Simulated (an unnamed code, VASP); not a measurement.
# Two plane-wave programs on SrLi2BS4

Contents of INCAR:

```
SYSTEM = SrLi2BS4
  PREC = Accurate
  ENCUT = 520
  EDIFF = 1E-6
  ISMEAR = 1
  SIGMA = 0.1468
  LREAL = .FALSE.
  LASPH = .TRUE.
  NELM = 60
  ALGO = Normal
  ISIF = 2
  LWAVE = .FALSE.
  LCHARG = .TRUE.
  GGA = PE
  LELF = .TRUE.
  LVHAR = .TRUE.
  NBANDS = 32
```

File KPOINTS:

```
Automatic mesh
0
G
  4 4 4
  0 0 0
```

POSCAR

```
SrLi2BS4
1.0
   -3.1784870000      3.1784870000      3.7794360000
    3.1784870000     -3.1784870000      3.7794360000
    3.1784870000      3.1784870000     -3.7794360000
B Sr Li S
1 1 2 4
Direct
    0.0000000000      0.0000000000      0.0000000000
    0.5000000000      0.5000000000      0.0000000000
    0.2500000000      0.7500000000      0.5000000000
    0.7500000000      0.2500000000      0.5000000000
    0.0352600000      0.0352600000      0.4132000000
    0.9647400000      0.3779400000      0.0000000000
    0.6220600000      0.6220600000      0.5868000000
    0.3779400000      0.9647400000      0.0000000000
```

Input for the unnamed code:

```yaml
crystal:
  lattice:
    - [-3.178487, 3.178487, 3.779436]
    - [3.178487, -3.178487, 3.779436]
    - [3.178487, 3.178487, -3.779436]
  atoms:
    - { symbol: B, position: [0.0, 0.0, 0.0] }
    - { symbol: Sr, position: [0.5, 0.5, 0.0] }
    - { symbol: Li, position: [0.25, 0.75, 0.5] }
    - { symbol: Li, position: [0.75, 0.25, 0.5] }
    - { symbol: S, position: [0.03526, 0.03526, 0.4132] }
    - { symbol: S, position: [0.96474, 0.37794, 0.0] }
    - { symbol: S, position: [0.62206, 0.62206, 0.5868] }
    - { symbol: S, position: [0.37794, 0.96474, 0.0] }
  symmetry: { tolerance: 0.0003 }
kpoints:
  mp_grid: { grid: [4, 4, 4], shift: [0, 0, 0] }
magnetization:
  spin_polarized: false
scf:
  occupations: { method: methfessel_paxton, width: 0.1468 }
hamiltonian:
  pseudopotentials: { kind: paw }
  xc: pbe
basis:
  ecutwfc: 420
output:
  forces: true
  stress: true
  eigenvalues: true
```

Alike in both runs: task single point; functional PBE; k mesh 4 × 4 × 4; occupations methfessel-paxton of order 1, width 0.1468 eV; no spin polarisation.

|  | VASP | unnamed code |
| --- | --- | --- |
| version | VASP 6.6.1 | unnamed code |
| potentials or method | VASP PAW PBE potentials, release 64 (B, Sr_sv, Li_sv, S) | PAW plane waves |
| plane-wave cutoff (eV) | 520 | 420 |
| valence electrons in the cell | 43 | 43 |

|  | VASP | unnamed code | unnamed code less VASP |
| --- | --- | --- | --- |
| gap on the k mesh at the Fermi level (eV) | none | none | - |
| rms of the force components (eV/Å) | 1.163 | 1.157 | -0.0059 |

Atom by atom the forces differ by 0.006 eV/Å (rms over components). A gap of «none» marks a metal or a gap that the smearing closes. The functional is the same, so the differences come from potentials, cutoffs and numerics.

Noted on VASP's run: the cutoff is under 1.25 times that of the potentials, so the pressure is a little rough.
